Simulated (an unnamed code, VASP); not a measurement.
## One calculation of Mg2O, two programs

Contents of INCAR:

```
PREC     = Accurate       # precision mode
ENCUT    = 600            # plane-wave cutoff, eV
EDIFF    = 1E-6           # SCF threshold, eV
ISMEAR   = 0              # smearing method
SIGMA    = 0.1            # smearing width, eV
LREAL    = False          # projectors in reciprocal space
LASPH    = True           # aspherical terms in the spheres
NELM     = 120            # most SCF steps
ALGO     = Normal         # electronic algorithm
ISIF     = 2              # what is computed and relaxed
LWAVE    = False          # write WAVECAR
LCHARG   = False          # write CHGCAR
GGA      = PE             # functional
NBANDS   = 12             # bands
GGA_COMPAT= False
```

The input KPOINTS:

```
Automatic mesh
0
Gamma
  6 6 6
```

The input POSCAR:

```
Mg2O
1.0
    1.5362501522      0.8869544389      5.0131501767
   -1.5362501522      0.8869544389      5.0131501767
    0.0000000000     -1.7739088778      5.0131501767
Mg O
2 1
Direct
    0.7493355120      0.7493355120      0.7493355120
    0.2506644880      0.2506644880      0.2506644880
    0.0000000000      0.0000000000      0.0000000000
```

Input for the unnamed code:

```yaml
crystal:
  lattice:
    - [1.5362501522, 0.8869544389, 5.0131501767]
    - [-1.5362501522, 0.8869544389, 5.0131501767]
    - [0.0, -1.7739088778, 5.0131501767]
  atoms:
    - { symbol: Mg, position: [0.749335512, 0.749335512, 0.749335512] }
    - { symbol: Mg, position: [0.250664488, 0.250664488, 0.250664488] }
    - { symbol: O, position: [0.0, 0.0, 0.0] }
basis:
  ecutwfc: 420
kpoints:
  mp_grid: { grid: [6, 6, 6] }
hamiltonian:
  xc: pbe
scf:
  occupations: { method: gaussian, width: 0.1 }
  lower_state_search: "off"
output:
  forces: true
  stress: true
  eigenvalues: true
```

Alike in both runs: task single point; functional PBE; k mesh 6 × 6 × 6; occupations gaussian, width 0.1 eV; no spin polarisation.

|  | VASP | unnamed code |
| --- | --- | --- |
| version | VASP 6.6.1 | unnamed code |
| potentials or method | VASP PAW PBE potentials, release 64 (Mg, O) | scalar-relativistic, plane waves, PAW |
| plane-wave cutoff (eV) | 600 | 420 |
| valence electrons in the cell | 10 | 26 |

The unnamed code gave:

```
gap on the k mesh at the Fermi level (eV)                     : none
pressure (GPa)                                                : 0.7
traceless stress, the component that is largest in VASP (GPa) : 0.74
rms of the force components (eV/Å)                            : 0.009
```

Q: What did VASP give for the same quantities?

A: gap on the k mesh at the Fermi level (eV): none; pressure (GPa): 0.2; traceless stress, the component that is largest in VASP (GPa): 0.74; rms of the force components (eV/Å): 0.002.

Atom by atom the forces differ by 0.007 eV/Å (rms over components). A gap of «none» marks a metal or a gap that the smearing closes. VASP's potentials hold 10 valence electrons a cell and the unnamed code's 26, so a difference there can come from the potentials and not from the codes.

The k mesh is coarse, so the values compare programs but aren't converged.

Cost of the runs:

|  | unnamed code | VASP |
| --- | --- | --- |
| wall time | 3 s | not given |
| run on | 1 thread | 1 core |
| processor | Intel Xeon at 2.5 GHz (Skylake/Cascade Lake) | Intel Xeon 8259CL |
| launch command | `dft run input.yaml --threads 1 --pin off --max-ram 2560MiB --backend cpu --events-out ev --progress --plain --runs-dir out` | `mpirun -np 1 vasp_std > vasp.out` |

Each run was timed once on a host shared with other jobs, which can slow it. A time includes anything else that the run computed. The unnamed code was a development build.
